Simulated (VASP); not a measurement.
A run of VASP 6.6.1 is set up as follows.

The input INCAR:

```
  AGGAC = 1.0
  AGGAX = 1.0
  ALDAC = 0.0
  ALDAX = 1.0
  ALGO = Normal
  EDIFF = 1E-7
  ENCUT = 520
  GGA = B5
  ISIF = 2
  ISMEAR = -1
  LASPH = T
  LCHARG = F
  LREAL = F
  LWAVE = F
  NBANDS = 22
  NELM = 100
  PREC = Accurate
  SIGMA = 0.1
```

KPOINTS

```
k-points
0
Gamma
  10 10 14
```

The input POSCAR:

```
Ni
1.0
    3.8920438424      0.0000000000      0.0000000000
   -1.9460219212      3.3706088402      0.0000000000
    0.0000000000      0.0000000000      2.3415025190
Ni
3
Direct
    0.0000000000      1.0000000000      1.0000000000
    0.3333333333      0.6666666667      0.5000000000
    0.6666666667      0.3333333333      0.5000000000
```

Potentials or basis: VASP PAW PBE potentials, release 64 (Ni).

Launch:

```sh
$ cat potpaw_PBE.64/Ni/POTCAR > POTCAR
$ mpirun -np 1 vasp_std > vasp.out
```

(1) What does it give for the pressure?

(2) Predict the band gap on the k mesh.

Results:

(1) 28.5 GPa.

(2) zero (band 15 reaches 11.10 eV, above the bottom of band 16 at 10.39 eV).

Caveat: the PAW data sets were made with another functional, which shifts forces and pressure a little; the run has no spin polarisation.

Time and hardware: the BLYP single point behind this (3 atoms in its input) took 49 s (wall time) on one MPI rank of Intel Xeon 6975P-C (Granite Rapids). The host was shared with other jobs, which can slow a run.
